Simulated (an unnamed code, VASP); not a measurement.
SnTe: VASP beside the unnamed code

The input POSCAR:

```
SnTe
1.0
    0.0000000000      3.1508500000      3.1508500000
    3.1508500000      0.0000000000      3.1508500000
    3.1508500000      3.1508500000      0.0000000000
Sn Te
1 1
Direct
    0.0000000000      0.0000000000      0.0000000000
    0.5000000000      0.5000000000      0.5000000000
```

Contents of INCAR.step1:

```
ALGO     = Normal         # electronic algorithm
EDIFF    = 1E-4           # SCF threshold, eV
ENCUT    = 600            # plane-wave cutoff, eV
GGA      = PE             # functional
ISMEAR   = -1             # smearing method
LASPH    = T              # aspherical terms in the spheres
LCHARG   = F              # write CHGCAR
LREAL    = F              # projectors in reciprocal space
LWAVE    = T              # write WAVECAR
NELM     = 100            # most SCF steps
PREC     = Accurate       # precision mode
SIGMA    = 0.08           # smearing width, eV
```

The input INCAR.step2:

```
ALGO     = Normal         # electronic algorithm
EDIFF    = 1E-6           # SCF threshold, eV
EDIFFG   = -0.002         # ionic threshold
ENCUT    = 600            # plane-wave cutoff, eV
IBRION   = 2              # ionic algorithm
ISIF     = 3              # what is computed and relaxed
ISMEAR   = -1             # smearing method
ISTART   = 1            
LASPH    = T              # aspherical terms in the spheres
LCHARG   = F              # write CHGCAR
LMIXTAU  = T            
LREAL    = F              # projectors in reciprocal space
LWAVE    = F              # write WAVECAR
METAGGA  = R2SCAN         # meta-GGA
NELM     = 100            # most SCF steps
NSW      = 100            # ionic steps
PREC     = Accurate       # precision mode
SIGMA    = 0.08           # smearing width, eV
```

File KPOINTS:

```
k-points
0
Gamma
  14 14 14
```

Input for the unnamed code:

```yaml
crystal:
  lattice:
    - [0.0, 3.15085, 3.15085]
    - [3.15085, 0.0, 3.15085]
    - [3.15085, 3.15085, 0.0]
  atoms:
    - { symbol: Sn, position: [0.0, 0.0, 0.0] }
    - { symbol: Te, position: [0.5, 0.5, 0.5] }
kpoints:
  mp_grid: { grid: [14, 14, 14] }
scf:
  occupations: { method: fermi_dirac, width: 0.08 }
hamiltonian:
  xc: r2scan
  pseudopotentials: { kind: paw }
relax:
  f_tol: 0.002
  max_steps: 80
  cell: {}
output:
  forces: true
  stress: true
  write_density: true
  write_potential: true
  elf: true
  volumetric_format: npy
```

Alike in both runs: task relaxation of cell and atoms; functional r2SCAN; k mesh 14 × 14 × 14; occupations fermi-dirac, width 0.08 eV; no spin polarisation.

|  | VASP | unnamed code |
| --- | --- | --- |
| version | VASP 6.6.1 | unnamed code |
| potentials or method | VASP PAW PBE potentials, release 64 (Sn_d, Te) | PAW with the unnamed code's default frozen-core files, scalar-relativistic |
| plane-wave cutoff (eV) | 600 | 500 |
| valence electrons in the cell | 20 | 30 |

|  | VASP | unnamed code | unnamed code less VASP |
| --- | --- | --- | --- |
| relaxed volume (Å³/atom) | 32.30 | 32.31 | +0.018 |
| relaxed length of the cell vector where the two differ most in proportion (Å) | 4.504 | 4.505 | +0.0008 |

VASP's potentials were made for PBE, not for r2SCAN. VASP's potentials hold 20 valence electrons a cell and the unnamed code's 30, so a difference there can come from the potentials and not from the codes.

Neither program's run includes spin-orbit coupling.

How long it took:

|  | VASP | unnamed code |
| --- | --- | --- |
| wall time | not given | 47 s |
| run on | 1 core | 1 thread |
| processor | AMD EPYC 9R45 (Zen 5) | Intel Xeon Platinum 8488C (Sapphire Rapids) |
| launch command | `mpirun -np 1 vasp_std > vasp.out` | `dft run input.yaml --threads 1 --pin off --max-ram 3072MiB --backend cpu --events-out ev --progress --plain --runs-dir out` |

Each time is that of a single run on a host shared with other jobs, which can slow it. The unnamed code's time covers its whole relaxation, of 4 steps. The unnamed code was a development build.
